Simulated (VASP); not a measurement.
# Ca (Fm-3m) in VASP: further runs

Ca is run at these levels: LDA; tasks: density of states.

All numbers are computed with VASP 6.6.1; they aren't measurements. Logs are shortened: lines on timing, memory, paths and dates and some standing lists are left out, and cuts for length are marked.

### 1 The cell of the first run

The structure is cubic, space group Fm-3m (No. 225). The conventional cell has a = 3.937 Å, b = 3.937 Å, c = 3.937 Å, α = 90.00°, β = 90.00°, γ = 90.00°. Ca (site symmetry m-3m) has 12 Ca at 2.78 Å within 3.7 Å.

### 2 Density of states, LDA (volume scaled by 0.4)

File POSCAR:

```
Ca
1.0
    0.0000000000      1.9683518385      1.9683518385
    1.9683518385      0.0000000000      1.9683518385
    1.9683518385      1.9683518385      0.0000000000
Ca
1
Direct
    0.0000000000      0.0000000000      0.0000000000
```

File INCAR.step1:

```
  PREC = Accurate
  ENCUT = 520
  EDIFF = 1E-7
  ISMEAR = -1
  SIGMA = 0.08
  LREAL = F
  LASPH = T
  NELM = 100
  ALGO = Normal
  ISIF = 2
  LWAVE = F
  LCHARG = T
  NBANDS = 11
```

File KPOINTS.step1:

```
regular mesh
0
Gamma
  12 12 12
```

File INCAR.step2:

```
  PREC = Accurate
  ENCUT = 520
  EDIFF = 1E-7
  ISMEAR = -5
  SIGMA = 0.08
  LREAL = F
  LASPH = T
  NELM = 100
  ALGO = Normal
  ISIF = 2
  LWAVE = F
  LCHARG = F
  LORBIT = 11
  NEDOS = 1001
  ICHARG = 11
```

File KPOINTS.step2:

```
regular mesh
0
Gamma
  18 18 18
```

Potentials or basis: VASP PAW LDA potentials, release 64 (Ca_sv).

The run is started by

```sh
cat potpaw_LDA.64/Ca_sv/POTCAR > POTCAR
cp INCAR.step1 INCAR
cp KPOINTS.step1 KPOINTS
mpirun -np 1 vasp_std > vasp.out
cp INCAR.step2 INCAR
cp KPOINTS.step2 KPOINTS
mpirun -np 1 vasp_std > vasp.out
```

OUTCAR:

```text
PREC = Accurate
   ENCUT = 520
   EDIFF = 1E-7
   ISMEAR = -5
   LREAL = F
   LASPH = T
   NELM = 100
   ISIF = 2
   LORBIT = 11
   ICHARG = 11

 ion  position               nearest neighbor table
   1  0.000  0.000  0.000-

  LATTYP: Found a face centered cubic cell.
 ALAT       =     3.9367036770

  Lattice vectors:

 A1 = (   0.0000000000,   1.9683518385,   1.9683518385)
 A2 = (   1.9683518385,   0.0000000000,   1.9683518385)
 A3 = (   1.9683518385,   1.9683518385,   0.0000000000)

Analysis of symmetry for initial positions (statically):
=====================================================================
 Subroutine PRICEL returns:
 Original cell was already a primitive cell.

 Routine SETGRP: Setting up the symmetry group for a
 face centered cubic supercell.

 Subroutine GETGRP returns: Found 48 space group operations
 (whereof 48 operations were pure point group operations)
 out of a pool of 48 trial point group operations.

The static configuration has the point symmetry O_h .

Analysis of symmetry for dynamics (positions and initial velocities):
=====================================================================
 Subroutine PRICEL returns:
 Original cell was already a primitive cell.

 Routine SETGRP: Setting up the symmetry group for a
 face centered cubic supercell.

 Subroutine GETGRP returns: Found 48 space group operations
 (whereof 48 operations were pure point group operations)
 out of a pool of 48 trial point group operations.

The dynamic configuration has the point symmetry O_h .

 Subroutine INISYM returns: Found 48 space group operations
 (whereof 48 operations are pure point group operations),
 and found     1 'primitive' translations

----------------------------------------------------------------------------------------

                                     Primitive cell

  volume of cell :      15.2524

  direct lattice vectors                    reciprocal lattice vectors
     0.000000000  1.968351839  1.968351839    -0.254019627  0.254019627  0.254019627
     1.968351839  0.000000000  1.968351839     0.254019627 -0.254019627  0.254019627
     1.968351839  1.968351839  0.000000000     0.254019627  0.254019627 -0.254019627

  length of vectors
     2.783669866  2.783669866  2.783669866     0.439974900  0.439974900  0.439974900

  position of ions in fractional coordinates (direct lattice)
     0.000000000  0.000000000  0.000000000

  ion indices of the primitive-cell ions
[... 82 lines left out ...]
   ISIF   =      2    stress and relaxation
   ISYM   =      2    0-nonsym 1-usesym 2-fastsym
   POTIM  = 0.5000    time-step for ionic-motion
   TEBEG  =    0.0;   TEEND  =   0.0 temperature during run
   PSTRESS=    0.0 pullay stress
   NELECT =      10.0000    total number of electrons
   NUPDOWN=      -1.0000    fix difference up-down
   EMIN   =  10.00;   EMAX   =-10.00  energy-range for DOS
   EFERMI =   0.00;   METHOD = LEGACY
   ISMEAR =    -5;   SIGMA  =   0.08  broadening in eV -4-tet -1-fermi 0-gaus
   EFERMI_NEDOS =   21; number of points for ismear=-14 and -15
   IALGO  =     38    algorithm
   IMIX   =      4    mixing-type and parameters
     AMIX     =   0.40;   BMIX     =  1.00
     AMIX_MAG =   1.60;   BMIX_MAG =  1.00
  volume/ion in A,a.u.               =      15.25       102.93
  Fermi-wavevector in a.u.,A,eV,Ry     =   1.422205  2.687577 27.520044  2.022666
  Thomas-Fermi vector in A             =   2.542933
   LORBIT       =     11    0 simple, 1 ext, 2 COOP (PROOUT), +10 PAW based schemes
   GGA     = CA    functional components
   LHFCALC =     F    Hartree Fock is set to
   AEXX    =    0.0000 exact exchange contribution
   IVDW    =     0    specifies the selected vdW correction
   LEPSILON=     F    determine dielectric tensor
   LRPA    =     F    only Hartree local field effects (RPA)
 non-spin polarized calculation
 Fermi weights with tetrahedron method with Bloechl corrections
  energy-cutoff  :      520.00
  volume of cell :       15.25
 maximum number of plane-waves:       424
 NGX is ok and might be reduce to    24

 number of electron      10.0000000 magnetization

 Free energy of the ion-electron system (eV)
  ---------------------------------------------------
  ext. energy  EPLUGINS =         0.00000000
  ---------------------------------------------------
  free energy    TOTEN  =         0.27945665 eV

  energy without entropy =        0.27945665  energy(sigma->0) =        0.27945665

 E-fermi :   7.5276     XC(G=0): -12.0650

 val. band max:        7.5541633448   @ k =  -0.2222   0.2222   0.0556
 cond. band min:       7.5075852672   @ k =   0.5000   0.3333   0.0556
 fundamental gap:     -0.0465780776
 Fermi energy:         7.5276056840

 k-point     1 :       0.0000    0.0000    0.0000
  band No.  band energies     occupation
      1     -32.8855      2.00000
      2     -12.4155      2.00000
      3     -12.4155      2.00000
      4     -12.4155      2.00000
      5       3.6619      2.00000
      6      10.9116      0.00000
      7      10.9116      0.00000
      8      10.9116      0.00000
      9      14.0943      0.00000
[... 265 lines left out ...]
 k-point    24 :      -0.2222    0.0556    0.0000
  band No.  band energies     occupation
      1     -32.5081      2.00000
      2     -13.9640      2.00000
      3     -12.6893      2.00000
      4     -12.5460      2.00000
      5       5.8038      2.00000
      6       9.6579      0.00000
      7      11.2505      0.00000
      8      11.4242      0.00000
      9      13.4925      0.00000

 [... further k-points ...]

------------------------ aborting loop because EDIFF is reached ----------------------------------------

  FORCE on cell =-STRESS in cart. coord.  units (eV):
  Direction    XX          YY          ZZ          XY          YZ          ZX
  --------------------------------------------------------------------------------------
  -------------------------------------------------------------------------------------
  Total        5.5868902      5.5868902      5.5868902     -0.0000000      0.0000000      0.0000000
  in kB      586.8708432    586.8708432    586.8708432     -0.0000000      0.0000000      0.0000000
  external PRESSURE =     586.8708432 kB  Pullay stress =       0.0000000 kB

 VOLUME and BASIS-vectors are now :
 -----------------------------------------------------------------------------
  energy-cutoff  :      520.00
  volume of cell :       15.25
      direct lattice vectors                 reciprocal lattice vectors
     0.000000000  1.968351839  1.968351839    -0.254019627  0.254019627  0.254019627
     1.968351839  0.000000000  1.968351839     0.254019627 -0.254019627  0.254019627
     1.968351839  1.968351839  0.000000000     0.254019627  0.254019627 -0.254019627

 POSITION                                       TOTAL-FORCE (eV/Angst)
 -----------------------------------------------------------------------------------
      0.00000      0.00000      0.00000         0.000000      0.000000     -0.000000
 -----------------------------------------------------------------------------------
    total drift:                               -0.000000     -0.000000     -0.000000

  FREE ENERGIE OF THE ION-ELECTRON SYSTEM (eV)
  ---------------------------------------------------
  free  energy   TOTEN  =         0.2794566498 eV

  energy  without entropy=        0.2794566498  energy(sigma->0) =        0.27945665

 total charge

# of ion       s       p       d       tot
------------------------------------------
    1        2.178   5.787   0.804   8.770
```

OUTCAR.step1:

```text
PREC = Accurate
   ENCUT = 520
   EDIFF = 1E-7
   ISMEAR = -1
   LREAL = F
[... 551 lines left out ...]

 POSITION                                       TOTAL-FORCE (eV/Angst)
 -----------------------------------------------------------------------------------
      0.00000      0.00000      0.00000         0.000000      0.000000     -0.000000
 -----------------------------------------------------------------------------------
    total drift:                               -0.000000     -0.000000      0.000000

  FREE ENERGIE OF THE ION-ELECTRON SYSTEM (eV)
  ---------------------------------------------------
  free  energy   TOTEN  =         0.2693363301 eV

  energy  without entropy=        0.2879720934  energy(sigma->0) =        0.27865421
```

It took 17 s on 1 thread of AMD EPYC 9R45 (Zen 5), shared host; peak memory 0.12 GiB.

Results:

```yaml
Valence_electrons_inside_the_program's_atomic_spheres: Ca 8.77
```

Levels at points of the mesh, in eV from the Fermi level:
```
           k point  band 3  band 4  band 5  band 6  band 7  band 8
(0.00, 0.00, 0.00)  -19.94  -19.94   -3.87    3.38    3.38    3.38
(0.50, 0.00, 0.00)  -20.29  -20.29   -1.48    3.02    3.02    4.24
(0.50, 0.50, 0.00)  -20.96  -20.96   -2.48   -1.14    7.15    8.74
```

Caveat: tetrahedron occupations give inexact forces and stress in metals.

### 3 Density of states, LDA (volume scaled by 0.85)

File POSCAR:

```
Ca
1.0
    0.0000000000      2.5305934232      2.5305934232
    2.5305934232      0.0000000000      2.5305934232
    2.5305934232      2.5305934232      0.0000000000
Ca
1
Direct
    0.0000000000      0.0000000000      0.0000000000
```

File INCAR.step1:

```
  ALGO = Normal
  EDIFF = 1E-6
  ENCUT = 520
  GGA = CA
  ISIF = 2
  ISMEAR = -1
  LASPH = True
  LCHARG = True
  LREAL = False
  LWAVE = False
  NBANDS = 11
  NELM = 80
  PREC = Accurate
  SIGMA = 0.08
```

File KPOINTS.step1:

```
k-points
0
Gamma
  12 12 12
```

File INCAR.step2:

```
  ALGO = Normal
  EDIFF = 1E-6
  ENCUT = 520
  GGA = CA
  ICHARG = 11
  ISIF = 2
  ISMEAR = -5
  LASPH = True
  LCHARG = False
  LORBIT = 11
  LREAL = False
  LWAVE = False
  NBANDS = 11
  NEDOS = 1001
  NELM = 80
  PREC = Accurate
  SIGMA = 0.08
```

File KPOINTS.step2:

```
k-points
0
Gamma
  18 18 18
```

Potentials or basis: VASP PAW LDA potentials, release 64 (Ca_sv).

The run is started by

```sh
cat potpaw_LDA.64/Ca_sv/POTCAR > POTCAR
cp INCAR.step1 INCAR
cp KPOINTS.step1 KPOINTS
mpirun -np 1 vasp_std > vasp.out
cp INCAR.step2 INCAR
cp KPOINTS.step2 KPOINTS
mpirun -np 1 vasp_std > vasp.out
```

Run time: 27 s. Hardware: 1 thread of Intel Xeon 6975P-C (Granite Rapids), shared host; peak memory 0.19 GiB.

The run converged. Its results:

```
Valence electrons inside the program's atomic spheres : Ca 8.18
```

Levels at points of the mesh, in eV from the Fermi level:
```tsv
k point	band 2	band 3	band 4	band 5	band 6	band 7	band 8	band 9
(0.00, 0.00, 0.00)	-22.14	-22.14	-22.14	-4.48	2.52	2.52	2.52	3.98
(0.50, 0.00, 0.00)	-22.51	-22.19	-22.19	-1.19	0.21	2.37	2.37	4.92
(0.50, 0.50, 0.00)	-22.49	-22.27	-22.27	-0.84	0.26	1.62	4.92	5.18
```

Caveat: tetrahedron occupations give inexact forces and stress in metals.
